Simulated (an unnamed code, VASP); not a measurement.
# One calculation of Te, two programs

INCAR

```
SYSTEM = Te
PREC = Accurate ; ENCUT = 520
EDIFF = 1E-6 ; ISMEAR = 0
SIGMA = 0.1 ; LREAL = .False.
LASPH = .True. ; NELM = 80
ALGO = Normal ; ISIF = 2
LWAVE = .False. ; LCHARG = .True.
GGA = PS ; LELF = .True.
LVHAR = .True. ; NBANDS = 16
```

The input KPOINTS:

```
regular mesh
0
Gamma
  12 12 8
  0 0 0
```

Contents of POSCAR:

```
Te
1.0
    4.3186178114      0.0000000000      0.0000000000
   -2.1593089057      3.7400327339      0.0000000000
    0.0000000000      0.0000000000      5.9511784425
Te
3
Direct
    0.2841784077      0.0000000000      0.3333333333
    0.0000000000      0.2841784077      0.6666666667
    0.7158215923      0.7158215923      0.0000000000
```

Input for the unnamed code:

```yaml
crystal:
  lattice:
    - [4.3186178114, 0.0, 0.0]
    - [-2.1593089057, 3.7400327339, 0.0]
    - [0.0, 0.0, 5.9511784425]
  atoms:
    - { symbol: Te, position: [0.2841784077, 0.0, 0.3333333333] }
    - { symbol: Te, position: [0.0, 0.2841784077, 0.6666666667] }
    - { symbol: Te, position: [0.7158215923, 0.7158215923, 0.0] }
basis:
  ecutwfc: 420
kpoints:
  mp_grid: { grid: [12, 12, 8] }
  band_path:
    path:
      - [[0.0, 0.0, 0.0], [0.5, 0.0, 0.0], [0.33333333, 0.33333333, 0.0], [0.0, 0.0, 0.0], [0.0, 0.0, 0.5], [0.5, 0.0, 0.5], [0.33333333, 0.33333333, 0.5], [0.0, 0.0, 0.5]]
      - [[0.5, 0.0, 0.5], [0.5, 0.0, 0.0]]
      - [[0.33333333, 0.33333333, 0.5], [0.33333333, 0.33333333, 0.0]]
    npoints: 14
hamiltonian:
  xc: pbesol
scf:
  occupations: { method: gaussian, width: 0.1 }
  n_extra_bands: 7
output:
  forces: true
  stress: true
  eigenvalues: true
  populations: true
  dos: { projected: true, de: 0.02, nscf_kmesh: { grid: [18, 18, 12] } }
  bader: true
  write_density: true
  write_potential: true
  elf: true
  volumetric_format: npy
```

Alike in both runs: task single point; functional PBEsol; k mesh 12 × 12 × 8; occupations gaussian, width 0.1 eV; no spin polarisation.

|  | VASP | unnamed code |
| --- | --- | --- |
| version | VASP 6.6.1 | unnamed code |
| potentials or method | VASP PAW PBE potentials, release 64 (Te) | scalar-relativistic, plane waves, PAW |
| plane-wave cutoff (eV) | 520 | 420 |
| valence electrons in the cell | 18 | 48 |

|  | VASP | unnamed code | unnamed code less VASP |
| --- | --- | --- | --- |
| gap on the k mesh at the Fermi level (eV) | none | none | - |
| pressure (GPa) | 0.1 | 0.0 | -0.07 |
| traceless stress, the component that is largest in VASP (GPa) | 0.07 | 0.03 | -0.040 |
| rms of the force components (eV/Å) | 0.009 | 0.001 | -0.0081 |

VASP's potentials were made for PBE, not for PBEsol. Atom by atom the forces differ by 0.010 eV/Å (rms over components). A gap of «none» marks a metal or a gap that the smearing closes. With one functional, cell and mesh, what is left measures potentials, basis and numerics. VASP's potentials hold 18 valence electrons a cell and the unnamed code's 48, so a difference there can come from the potentials and not from the codes.

Spin-orbit coupling is off throughout.

Cost of the runs:

- unnamed code: 5.3 min of wall time on 1 thread of an AMD EPYC (Zen 3), started by `dft run input.yaml --threads 1 --pin off --max-ram 2560MiB --backend cpu --events-out ev --progress --plain --runs-dir out`.

Each time is that of a single run on a host shared with other jobs, which can slow it. A time includes anything else that the run computed. The unnamed code was a development build.
